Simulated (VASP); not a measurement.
Here is a VASP 6.6.1 calculation.

The input INCAR:

```
SYSTEM = AlN
  PREC = Accurate
  ENCUT = 600
  EDIFF = 1E-8
  ISMEAR = 0
  SIGMA = 0.01
  LREAL = .False.
  LASPH = .True.
  NELM = 80
  ALGO = Normal
  ISIF = 3
  LWAVE = .False.
  LCHARG = .False.
  GGA = PS
  IBRION = 6
  NFREE = 2
  POTIM = 0.015
  NSW = 1
```

The input KPOINTS:

```
regular mesh
0
Gamma
  12 12 6
  0 0 0
```

File POSCAR:

```
AlN
1.0
    3.0664859649      0.0000000000      0.0000000000
   -1.5332429824      2.6556547460      0.0000000000
    0.0000000000      0.0000000000      4.8882008670
Al N
2 2
Direct
    0.3333333333      0.6666666667      0.0009207684
    0.6666666667      0.3333333333      0.5009207684
    0.3333333333      0.6666666667      0.3840792316
    0.6666666667      0.3333333333      0.8840792316
```

Potentials or basis: VASP PAW PBE potentials, release 64 (Al, N).

Command:

```sh
$ cat potpaw_PBE.64/Al/POTCAR potpaw_PBE.64/N/POTCAR > POTCAR
$ mpirun -np 1 vasp_std > vasp.out
```

Problem. Estimate the Voigt bulk modulus.

Solution. 244 GPa.

Problem. Estimate the highest phonon frequency at Γ, LO-TO splitting left out.

Solution. 757 cm⁻¹.

Phonon frequencies in cm⁻¹ (negative: imaginary):
| q point | frequencies |
| --- | --- |
| (0.000, 0.000, 0.000) | 0 0 0 235 235 566 651 711 711 716 716 757 |

Note on the elastic constants: the cell is under a pressure of 10.9 GPa, the mean of the first three numbers on the first "in kB" line of OUTCAR. VASP's IBRION = 6 tables leave the pressure out of the nine constants of the upper-left block (C11, C12, …, C33). This is a convention, and it matters only for a stressed cell: the moduli and the test of stability need the slopes of stress against strain, which include it. So 10.9 GPa was added to those nine, and the others, such as C44, are unchanged. That makes C11 424 GPa in place of 413, and the Voigt bulk modulus 244 GPa in place of 233.

Caveat: the cell is under stress, which shifts elastic constants; the PAW data sets were made with another functional, which shifts forces and pressure a little.

The PBEsol elastic-constant run behind this (4 atoms in its input) needed 7.8 min on one MPI rank of Intel Xeon 6975P-C (Granite Rapids). The host was shared with other jobs.
